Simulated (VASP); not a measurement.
Input of a VASP 6.6.1 run:

The input INCAR:

```
PREC = Accurate
ENCUT = 500
EDIFF = 1E-6
ISMEAR = 0
SIGMA = 0.2
LREAL = F
LASPH = T
NELM = 120
ALGO = Normal
ISIF = 2
LWAVE = F
LCHARG = T
GGA = PE
LELF = T
LVHAR = T
NBANDS = 31
GGA_COMPAT = F
```

File KPOINTS:

```
Automatic mesh
0
Gamma
  4 4 2
```

POSCAR

```
Si5PdW
1.0
    5.0013477319      0.0000000000      0.0000000000
   -2.5006738659      4.3312941889      0.0000000000
    0.0000000000      0.0000000000      9.4148326686
Si Pd W
5 1 1
Direct
    0.5000000000      0.0000000000      0.0000000000
    0.0000000000      0.5000000000      0.0000000000
    0.5000000000      0.5000000000      0.0000000000
    0.0000000000      0.0000000000      0.7387282728
    0.0000000000      0.0000000000      0.2612717272
    0.0000000000      0.0000000000      0.5000000000
    0.0000000000      0.0000000000      0.0000000000
```

Potentials or basis: VASP PAW PBE potentials, release 64 (Si, Pd, W_sv).

Run with:

```bash
$ cat potpaw_PBE.64/Si/POTCAR potpaw_PBE.64/Pd/POTCAR potpaw_PBE.64/W_sv/POTCAR > POTCAR
$ mpirun -np 1 vasp_std > vasp.out
```

(1) What does it give for the largest force?

(2) Predict the pressure.

(3) Predict the band gap on the k mesh.

Results:

(1) 0.029 eV/Å.

(2) 0.3 GPa.

(3) zero (bands 22 and 23 overlap by 0.27 eV).

Caveat: the k points lie up to 0.36 Å⁻¹ apart; spin-orbit coupling is left out, which moves the levels of the heavy elements.

Run time: the PBE single point behind this (7 atoms in its input) took 2.4 min on one MPI rank of Intel Xeon 8481C. The host was shared with other jobs, which can slow a run.
